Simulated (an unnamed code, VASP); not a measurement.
One calculation of Cd, two programs

```
CELL_PARAMETERS angstrom
0.00000 2.25361 2.25361
2.25361 0.00000 2.25361
2.25361 2.25361 0.00000
ATOMIC_POSITIONS crystal
Cd 0.00000 0.00000 0.00000
```

Alike in both runs: functional PBE; k mesh 16 × 16 × 16; occupations gaussian, width 0.1 eV; no spin polarisation.

The unnamed code relaxed the structure, and its values are those at the end. VASP's run is a single point on that final structure, the one shown.

|  | VASP | unnamed code |
| --- | --- | --- |
| version | VASP 6.6.1 | unnamed code |
| potentials or method | VASP PAW PBE potentials, release 64 (Cd) | scalar-relativistic, plane waves, PAW |
| plane-wave cutoff (eV) | 520 | 420 |
| valence electrons in the cell | 12 | 20 |

VASP gave:

```
gap on the k mesh at the Fermi level (eV) : none
pressure (GPa)                            : 0.3
```

Problem. Which values does the unnamed code return?

Solution. gap on the k mesh at the Fermi level (eV): none; pressure (GPa): 0.0.

A gap of «none» marks a metal or a gap that the smearing closes. The functional is the same, so the differences come from potentials, cutoffs and numerics. VASP's potentials hold 12 valence electrons a cell and the unnamed code's 20, so a difference there can come from the potentials and not from the codes.

How long it took:

|  | unnamed code | VASP |
| --- | --- | --- |
| wall time | 23 s | not given |
| run on | 1 thread | 1 core |
| processor | Intel Xeon at 2.5 GHz (Skylake/Cascade Lake) | AMD EPYC 9R45 (Zen 5) |
| launch command | `dft run input.yaml --threads 1 --pin off --max-ram 2560MiB --backend cpu --events-out ev --progress --plain --runs-dir out` | `mpirun -np 1 vasp_std > vasp.out` |

Each time is that of a single run on a host shared with other jobs, which can slow it. The unnamed code's time covers its whole relaxation, of 3 steps. The unnamed code was a development build.
